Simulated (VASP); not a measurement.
Here is a VASP 6.6.1 calculation.

Contents of INCAR:

```
ALGO = Normal ; EDIFF = 1E-7
ENCUT = 520 ; GGA = PS
ISIF = 2 ; ISMEAR = 0
ISPIN = 2 ; LASPH = True
LCHARG = False ; LORBIT = 11
LREAL = Auto ; LWAVE = False
MAGMOM = 0 0 0 0 0 0 0 0 0 0 0 0 0 0 0 0 0 ; NBANDS = 52
NELM = 150 ; PREC = Accurate
SIGMA = 0.05
```

The input KPOINTS:

```
k-points
0
Gamma
  2 2 2
```

The input POSCAR:

```
Si16N
1.0
    0.0000000000      5.4300000000      5.4300000000
    5.4300000000      0.0000000000      5.4300000000
    5.4300000000      5.4300000000      0.0000000000
Si N
16 1
Direct
   -0.0154340700      0.0004836096     -0.0168561694
    0.1631984346      0.0202862799      0.1358422652
    0.0044731123      0.0214373849      0.4914095764
    0.1368255985      0.1346034991      0.6181806630
   -0.0110613260      0.4996316759      0.0489996317
    0.1271278085      0.6359445672      0.1419545120
    0.0018970534      0.5088445672      0.5158727440
    0.1193867403      0.6198388582      0.6625837937
    0.5118649171      0.0136197974     -0.0205941989
    0.6115271639      0.1447116943      0.1234115101
    0.5098391344      0.0096906998      0.4963013812
    0.6327679558      0.1459372007      0.6107438306
    0.5021990792      0.5185294659      0.0067303867
    0.6223915285      0.6467924494      0.1341169429
    0.4929935543      0.5199830571      0.5079208103
    0.6272126151      0.6357947514      0.6329722836
    1.0177710866      0.2364528545      0.2231583794
```

Potentials or basis: VASP PAW PBE potentials, release 64 (Si, N).

The run is started by

```sh
$ cat potpaw_PBE.64/Si/POTCAR potpaw_PBE.64/N/POTCAR > POTCAR
$ mpirun -np 1 vasp_std > vasp.out
```

Question: Predict the pressure.

Answer: 2.1 GPa.

Question: What does it give for the largest force?

Answer: 0.263 eV/Å.

Stress tensor (GPa, compression positive):
```
 4.10 -0.07 -0.17
-0.07  1.18  0.58
-0.17  0.58  1.16
```

Caveat: the k points lie up to 0.50 Å⁻¹ apart; no moment was typed at the start, so none could form; the PAW data sets were made with another functional, which shifts forces and pressure a little.

Run time: the PBEsol single point behind this (17 atoms in its input) needed 4.4 min of wall time on one MPI rank of Intel Xeon 6975P-C (Granite Rapids). The host was shared, so the time is rough.
